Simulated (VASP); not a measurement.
# SiC (P6_3mc) in VASP: single point with PBE

Aim: the single point of SiC with PBE.

Program: VASP 6.6.1. These are calculated values, not measurements. Logs are shortened: lines on timing, memory, paths and dates and some standing lists are left out, and cuts for length are marked.

**1. The cell of the first run**

The structure is hexagonal, space group P6_3mc (No. 186). Conventional cell: a = 3.092 Å, b = 3.092 Å, c = 5.074 Å, α = 90.00°, β = 90.00°, γ = 120.00°. Si (site symmetry 3m) has 4 C at 1.89 to 1.91 Å within 2.5 Å. Within 2.5 Å of C (site symmetry 3m) lie 4 Si at 1.89 to 1.91 Å.

**2. Single point, PBE**

INCAR reads:

```
PREC = Accurate ; ENCUT = 600
EDIFF = 1E-6 ; ISMEAR = 0
SIGMA = 0.02 ; LREAL = F
LASPH = T ; NELM = 120
ALGO = Normal ; ISIF = 2
LWAVE = F ; LCHARG = T
GGA = PE ; LELF = T
LVHAR = T ; NBANDS = 16
GGA_COMPAT = F
```

KPOINTS reads:

```
Automatic mesh
0
Gamma
  12 12 6
```

POSCAR reads:

```
SiC
1.0
    3.0919054420      0.0000000000      0.0000000000
   -1.5459527210      2.6776686589      0.0000000000
    0.0000000000      0.0000000000      5.0742421230
Si C
2 2
Direct
    0.3333333333      0.6666666667      0.0005820816
    0.6666666667      0.3333333333      0.5005820816
    0.3333333333      0.6666666667      0.3764179184
    0.6666666667      0.3333333333      0.8764179184
```

Potentials or basis: VASP PAW PBE potentials, release 64 (Si, C).

Launch:

```console
> cat potpaw_PBE.64/Si/POTCAR potpaw_PBE.64/C/POTCAR > POTCAR
> mpirun -np 1 vasp_std > vasp.out
```

OUTCAR:

```text
PREC = Accurate
   ENCUT = 600
   EDIFF = 1E-6
   ISMEAR = 0
   LREAL = F
   LASPH = T
   NELM = 120
   ISIF = 2
   GGA = PE

 ion  position               nearest neighbor table
   1  0.333  0.667  0.001-   4 1.89   4 1.89   4 1.89   3 1.91   2 3.10   2 3.10   2 3.10   2 3.10
                             2 3.10   2 3.10
   2  0.667  0.333  0.501-   3 1.89   3 1.89   3 1.89   4 1.91   1 3.10   1 3.10   1 3.10   1 3.10
                             1 3.10   1 3.10
   3  0.333  0.667  0.376-   2 1.89   2 1.89   2 1.89   1 1.91
   4  0.667  0.333  0.876-   1 1.89   1 1.89   1 1.89   2 1.91

  LATTYP: Found a hexagonal cell.
 ALAT       =     3.0919054420
 C/A-ratio  =     1.6411375504

  Lattice vectors:

 A1 = (   3.0919054420,   0.0000000000,   0.0000000000)
 A2 = (  -1.5459527210,   2.6776686589,   0.0000000000)
 A3 = (   0.0000000000,   0.0000000000,   5.0742421230)

Analysis of symmetry for initial positions (statically):
=====================================================================
 Subroutine PRICEL returns:
 Original cell was already a primitive cell.

 Routine SETGRP: Setting up the symmetry group for a
 hexagonal supercell.

 Subroutine GETGRP returns: Found 12 space group operations
 (whereof  6 operations were pure point group operations)
 out of a pool of 24 trial point group operations.

The static configuration has the point symmetry C_3v.
 The point group associated with its full space group is C_6v.

Analysis of symmetry for dynamics (positions and initial velocities):
=====================================================================
 Subroutine PRICEL returns:
 Original cell was already a primitive cell.

 Routine SETGRP: Setting up the symmetry group for a
 hexagonal supercell.

 Subroutine GETGRP returns: Found 12 space group operations
 (whereof  6 operations were pure point group operations)
 out of a pool of 24 trial point group operations.

The dynamic configuration has the point symmetry C_3v.
 The point group associated with its full space group is C_6v.

 Subroutine INISYM returns: Found 12 space group operations
 (whereof  6 operations are pure point group operations),
 and found     1 'primitive' translations

----------------------------------------------------------------------------------------

                                     Primitive cell

  volume of cell :      42.0101

  direct lattice vectors                    reciprocal lattice vectors
     3.091905442  0.000000000  0.000000000     0.323425156  0.186729601  0.000000000
    -1.545952721  2.677668659  0.000000000     0.000000000  0.373459202  0.000000000
     0.000000000  0.000000000  5.074242123     0.000000000  0.000000000  0.197073765

  length of vectors
     3.091905442  3.091905442  5.074242123     0.373459202  0.373459202  0.197073765

  position of ions in fractional coordinates (direct lattice)
     0.333333333  0.666666667  0.000582082
     0.666666667  0.333333333  0.500582082
     0.333333333  0.666666667  0.376417918
     0.666666667  0.333333333  0.876417918

  ion indices of the primitive-cell ions
   primitive index   ion index
                 1           1
                 2           2
                 3           3
                 4           4

----------------------------------------------------------------------------------------

 KPOINTS: Automatic mesh

Automatic generation of k-mesh.
 Grid dimensions read from file:
 generate k-points for:   12   12    6

 Generating k-lattice:

  Cartesian coordinates                     Fractional coordinates (reciprocal lattice)
     0.026952096  0.015560800  0.000000000     0.083333333  0.000000000  0.000000000
     0.000000000  0.031121600  0.000000000     0.000000000  0.083333333  0.000000000
     0.000000000  0.000000000  0.032845628     0.000000000  0.000000000  0.166666667

  Length of vectors
     0.031121600  0.031121600  0.032845628

  Shift w.r.t. Gamma in fractional coordinates (k-lattice)
     0.000000000  0.000000000  0.000000000

 Subroutine IBZKPT returns following result:
 ===========================================

 Found     76 irreducible k-points:

 Following reciprocal coordinates:
            Coordinates               Weight
  0.000000  0.000000  0.000000      1.000000
  0.083333 -0.000000  0.000000      6.000000
  0.166667  0.000000  0.000000      6.000000
  0.250000  0.000000  0.000000      6.000000
  0.333333  0.000000  0.000000      6.000000
  0.416667  0.000000  0.000000      6.000000
[... 16 lines left out ...]
  0.250000  0.000000  0.166667     12.000000
  0.333333  0.000000  0.166667     12.000000
 [... further k-points ...]
   k-points           NKPTS =     76   k-points in BZ     NKDIM =     76   number of bands    NBANDS=     16
   number of dos      NEDOS =    301   number of ions     NIONS =      4
   total plane-waves  NPLWV =  32928
   dimension x,y,z NGX =    28 NGY =   28 NGZ =   42
   dimension x,y,z NGXF=    56 NGYF=   56 NGZF=   84
   ions per type =               2   2
   NGX,Y,Z   is equivalent  to a cutoff of  15.06, 15.06, 13.76 a.u.
   NGXF,Y,Z  is equivalent  to a cutoff of  30.11, 30.11, 27.52 a.u.
 SYSTEM =  unknown system
   PREC   = accura    normal or accurate (medium, high low for compatibility)
   ISTART =      0    job   : 0-new  1-cont  2-samecut
   ICHARG =      2    charge: 1-file 2-atom 10-const
   ISPIN  =      1    spin polarized calculation?
   LNONCOLLINEAR =      F non collinear calculations
   LSORBIT =      F    spin-orbit coupling
   LASPH  =      T    aspherical Exc in radial PAW
   ENCUT  =  600.0 eV  44.10 Ry    6.64 a.u.   6.18  6.18 10.13*2*pi/ulx,y,z
   NELM   =    120;   NELMIN=  2; NELMDL= -5     # of ELM steps
   EDIFF  = 0.1E-05   stopping-criterion for ELM
   LREAL  =      F    real-space projection
   EDIFFG = 0.1E-04   stopping-criterion for IOM
   NSW    =      0    number of steps for IOM
   IBRION =     -1    ionic relax: 0-MD 1-quasi-New 2-CG
   NFREE  =      0    steps in history (QN), initial steepest desc. (CG)
   ISIF   =      2    stress and relaxation
   ISYM   =      2    0-nonsym 1-usesym 2-fastsym
   POTIM  = 0.5000    time-step for ionic-motion
   TEBEG  =    0.0;   TEEND  =   0.0 temperature during run
   PSTRESS=    0.0 pullay stress
   NELECT =      16.0000    total number of electrons
   NUPDOWN=      -1.0000    fix difference up-down
   EMIN   =  10.00;   EMAX   =-10.00  energy-range for DOS
   EFERMI =   0.00;   METHOD = LEGACY
   ISMEAR =     0;   SIGMA  =   0.02  broadening in eV -4-tet -1-fermi 0-gaus
   EFERMI_NEDOS =   21; number of points for ismear=-14 and -15
   IALGO  =     38    algorithm
   IMIX   =      4    mixing-type and parameters
     AMIX     =   0.40;   BMIX     =  1.00
     AMIX_MAG =   1.60;   BMIX_MAG =  1.00
  volume/ion in A,a.u.               =      10.50        70.87
  Fermi-wavevector in a.u.,A,eV,Ry     =   1.186670  2.242482 19.159540  1.408186
  Thomas-Fermi vector in A             =   2.322838
   LORBIT       =      0    0 simple, 1 ext, 2 COOP (PROOUT), +10 PAW based schemes
   GGA     = PE    functional components
   LHFCALC =     F    Hartree Fock is set to
   AEXX    =    0.0000 exact exchange contribution
   IVDW    =     0    specifies the selected vdW correction
   LEPSILON=     F    determine dielectric tensor
   LRPA    =     F    only Hartree local field effects (RPA)
 non-spin polarized calculation
 Gauss-broadening in eV      SIGMA  =   0.02
  energy-cutoff  :      600.00
  volume of cell :       42.01
 maximum number of plane-waves:      1420
 NGX is ok and might be reduce to    28

 number of electron      16.0000000 magnetization

 Free energy of the ion-electron system (eV)
  ---------------------------------------------------
  ext. energy  EPLUGINS =         0.00000000
  ---------------------------------------------------
  free energy    TOTEN  =       -30.11300166 eV

  energy without entropy =      -30.11300166  energy(sigma->0) =      -30.11300166

 E-fermi :   8.2510     XC(G=0): -11.2827

 val. band max:        8.0836361777   @ k =   0.0000   0.0000   0.0000
 cond. band min:      10.3875579497   @ k =   0.3333   0.3333   0.0000
 fundamental gap:      2.3039217721
 Fermi energy:         8.2509792609

 k-point     1 :       0.0000    0.0000    0.0000
  band No.  band energies     occupation
      1      -7.3617      2.00000
      2      -3.8527      2.00000
      3      -0.5246      2.00000
      4       6.7744      2.00000
      5       6.7744      2.00000
      6       7.9736      2.00000
[... 8 lines left out ...]
     15      16.9322      0.00000
     16      19.2968      0.00000

 k-point     2 :       0.0833   -0.0000    0.0000
  band No.  band energies     occupation
      1      -7.2427      2.00000
      2      -3.7510      2.00000
      3      -0.4156      2.00000
      4       6.0941      2.00000
      5       6.5666      2.00000
      6       7.6197      2.00000
[... 8 lines left out ...]
     15      17.2338      0.00000
     16      18.4301      0.00000

 k-point     3 :       0.1667    0.0000    0.0000
  band No.  band energies     occupation
      1      -6.8887      2.00000
      2      -3.4550      2.00000
      3      -0.0979      2.00000
      4       4.6197      2.00000
      5       6.0961      2.00000
      6       6.5061      2.00000
[... 8 lines left out ...]
     15      17.5664      0.00000
     16      17.9035      0.00000

 k-point     4 :       0.2500    0.0000    0.0000
  band No.  band energies     occupation
      1      -6.3111      2.00000
      2      -3.0016      2.00000
      3       0.3789      2.00000
      4       3.0206      2.00000
      5       5.1282      2.00000
      6       5.5847      2.00000
[... 8 lines left out ...]
     15      18.0453      0.00000
     16      18.8044      0.00000

 k-point     5 :       0.3333    0.0000    0.0000
  band No.  band energies     occupation
      1      -5.5380      2.00000
      2      -2.5120      2.00000
      3       0.6854      2.00000
      4       1.9480      2.00000
      5       3.7305      2.00000
      6       5.1615      2.00000
[... 8 lines left out ...]
     15      18.8843      0.00000
     16      19.9656      0.00000

 k-point     6 :       0.4167    0.0000    0.0000
  band No.  band energies     occupation
      1      -4.6547      2.00000
      2      -2.3671      2.00000
      3       0.3270      2.00000
      4       2.2088      2.00000
      5       2.5591      2.00000
      6       4.8890      2.00000
[... 8 lines left out ...]
     15      18.9684      0.00000
     16      20.2490      0.00000
[... 267 lines left out ...]
 k-point    21 :       0.0833   -0.0000    0.1667
  band No.  band energies     occupation
      1      -7.1090      2.00000
      2      -4.2760      2.00000
      3       0.3229      2.00000
      4       6.1839      2.00000
      5       6.6473      2.00000
      6       7.0534      2.00000
[... 8 lines left out ...]
     15      16.9461      0.00000
     16      18.8532      0.00000

 k-point    22 :       0.1667    0.0000    0.1667
  band No.  band energies     occupation
      1      -6.7561      2.00000
      2      -3.9633      2.00000
      3       0.6041      2.00000
      4       4.7407      2.00000
      5       6.1214      2.00000
      6       6.1858      2.00000
[... 8 lines left out ...]
     15      17.7358      0.00000
     16      18.2673      0.00000

 k-point    23 :       0.2500    0.0000    0.1667
  band No.  band energies     occupation
      1      -6.1806      2.00000
      2      -3.4731      2.00000
      3       0.9629      2.00000
      4       3.2241      2.00000
      5       4.7434      2.00000
      6       5.6812      2.00000
[... 8 lines left out ...]
     15      18.7507      0.00000
     16      18.7716      0.00000

 k-point    24 :       0.3333    0.0000    0.1667
  band No.  band energies     occupation
      1      -5.4116      2.00000
      2      -2.8958      2.00000
      3       0.8009      2.00000
      4       2.5080      2.00000
      5       3.3294      2.00000
      6       5.2621      2.00000
[... 8 lines left out ...]
     15      19.2414      0.00000
     16      20.0218      0.00000

 [... further k-points ...]

------------------------ aborting loop because EDIFF is reached ----------------------------------------

  FORCE on cell =-STRESS in cart. coord.  units (eV):
  Direction    XX          YY          ZZ          XY          YZ          ZX
  --------------------------------------------------------------------------------------
  -------------------------------------------------------------------------------------
  Total       -0.0475324     -0.0475324     -0.0448473      0.0000000      0.0000000      0.0000000
  in kB       -1.8127856     -1.8127856     -1.7103817      0.0000000      0.0000000      0.0000000
  external PRESSURE =      -1.7786510 kB  Pullay stress =       0.0000000 kB

 VOLUME and BASIS-vectors are now :
 -----------------------------------------------------------------------------
  energy-cutoff  :      600.00
  volume of cell :       42.01
      direct lattice vectors                 reciprocal lattice vectors
     3.091905442  0.000000000  0.000000000     0.323425156  0.186729601  0.000000000
    -1.545952721  2.677668659  0.000000000     0.000000000  0.373459202  0.000000000
     0.000000000  0.000000000  5.074242123     0.000000000  0.000000000  0.197073765

 POSITION                                       TOTAL-FORCE (eV/Angst)
 -----------------------------------------------------------------------------------
     -0.00000      1.78511      0.00295         0.000000      0.000000     -0.000126
      1.54595      0.89256      2.54007        -0.000000      0.000000     -0.000126
     -0.00000      1.78511      1.91004        -0.000000      0.000000      0.000126
      1.54595      0.89256      4.44716         0.000000     -0.000000      0.000126
 -----------------------------------------------------------------------------------
    total drift:                               -0.000000      0.000000     -0.000162

  FREE ENERGIE OF THE ION-ELECTRON SYSTEM (eV)
  ---------------------------------------------------
  free  energy   TOTEN  =       -30.1130016561 eV

  energy  without entropy=      -30.1130016561  energy(sigma->0) =      -30.11300166
```

Wall time 70 s (1 thread of Intel Xeon (Emerald Rapids), shared host); peak memory 0.2 GiB.

What came out:

| Item | Value |
| --- | --- |
| Free energy | -30.1130 eV |
| Pressure | -0.2 GPa |
| Band gap on the k mesh | 2.30 eV (least direct gap 3.94 eV) |

A k mesh can miss the band edges.
